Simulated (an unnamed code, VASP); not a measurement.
# Two plane-wave programs on Cu

Contents of INCAR:

```
SYSTEM = Cu
  PREC = Accurate
  ENCUT = 520
  EDIFF = 1E-6
  ISMEAR = 0
  SIGMA = 0.15
  LREAL = .FALSE.
  LASPH = .TRUE.
  NELM = 80
  ALGO = Fast
  ISIF = 2
  LWAVE = .FALSE.
  LCHARG = .TRUE.
  GGA = PS
  LVHAR = .TRUE.
  NBANDS = 54
  KPAR = 4
```

KPOINTS

```
Automatic mesh
0
G
  12 12 12
  0 0 0
```

File POSCAR:

```
Cu
1.0
   -2.8855866400     -2.8855866400      2.7521629000
    2.8855866400      2.8855866400      2.7521629000
   -2.8855866400      2.8855866400     -2.7521629000
Cu
8
Direct
    0.4938034182      0.0220666472      0.4804310465
    0.0086742603      0.0108252276      0.5200751830
    0.5048568230     -0.0108917377      0.0028518884
    0.0352743973      0.0283757468     -0.0087408180
    0.5125957406      0.4972991936      0.5286758827
   -0.0002533726      0.4870898560      0.4981135411
    0.4604590713      0.4598048234     -0.0013327992
   -0.0154103381      0.5054302432     -0.0200739245
```

Input for the unnamed code:

```yaml
crystal:
  lattice:
    - [-2.88558664, -2.88558664, 2.7521629]
    - [2.88558664, 2.88558664, 2.7521629]
    - [-2.88558664, 2.88558664, -2.7521629]
  atoms:
    - { symbol: Cu, position: [0.4938034182, 0.0220666472, 0.4804310465] }
    - { symbol: Cu, position: [0.0086742603, 0.0108252276, 0.520075183] }
    - { symbol: Cu, position: [0.504856823, -0.0108917377, 0.0028518884] }
    - { symbol: Cu, position: [0.0352743973, 0.0283757468, -0.008740818] }
    - { symbol: Cu, position: [0.5125957406, 0.4972991936, 0.5286758827] }
    - { symbol: Cu, position: [-0.0002533726, 0.487089856, 0.4981135411] }
    - { symbol: Cu, position: [0.4604590713, 0.4598048234, -0.0013327992] }
    - { symbol: Cu, position: [-0.0154103381, 0.5054302432, -0.0200739245] }
basis:
  ecutwfc: 420
kpoints:
  mp_grid: { grid: [12, 12, 12] }
hamiltonian:
  xc: pbesol
scf:
  occupations: { method: gaussian, width: 0.15 }
output:
  forces: true
  stress: true
  eigenvalues: true
```

Change from the starting cell: all atoms moved at random (sigma 0.1 Å a component).

Alike in both runs: task single point; functional PBEsol; k mesh 12 × 12 × 12; occupations gaussian, width 0.15 eV; no spin polarisation.

```csv
,VASP,unnamed code
version,VASP 6.6.1,unnamed code
potentials or method,"VASP PAW PBE potentials, release 64 (Cu)","scalar-relativistic, plane waves, PAW"
plane-wave cutoff (eV),520,420
valence electrons in the cell,88,152
```

The unnamed code gave:

```
gap on the k mesh at the Fermi level (eV)                     : none
pressure (GPa)                                                : 2.9
traceless stress, the component that is largest in VASP (GPa) : 1.05
rms of the force components (eV/Å)                            : 0.965
```

**Question.** Estimate VASP's values.

**Answer.** gap on the k mesh at the Fermi level (eV): none; pressure (GPa): 3.6; traceless stress, the component that is largest in VASP (GPa): 1.05; rms of the force components (eV/Å): 0.969.

VASP's potentials were made for PBE, not for PBEsol. Atom by atom the forces differ by 0.005 eV/Å (rms over components). A gap of «none» marks a metal or a gap that the smearing closes. The functional is the same, so the differences come from potentials, cutoffs and numerics. VASP's potentials hold 88 valence electrons a cell and the unnamed code's 152, so a difference there can come from the potentials and not from the codes.

Run times:

- unnamed code: 8.2 min of wall time on 2 threads of an Arm Neoverse V2, started by `dft run input.yaml --threads 2 --pin off --max-ram 5120MiB --backend cpu --events-out ev --progress --plain --runs-dir out`.

Each run was timed once on a shared host, so it is rough. A run may also have computed things that aren't shown. The unnamed code was a development build. These times show the scale of the cost.
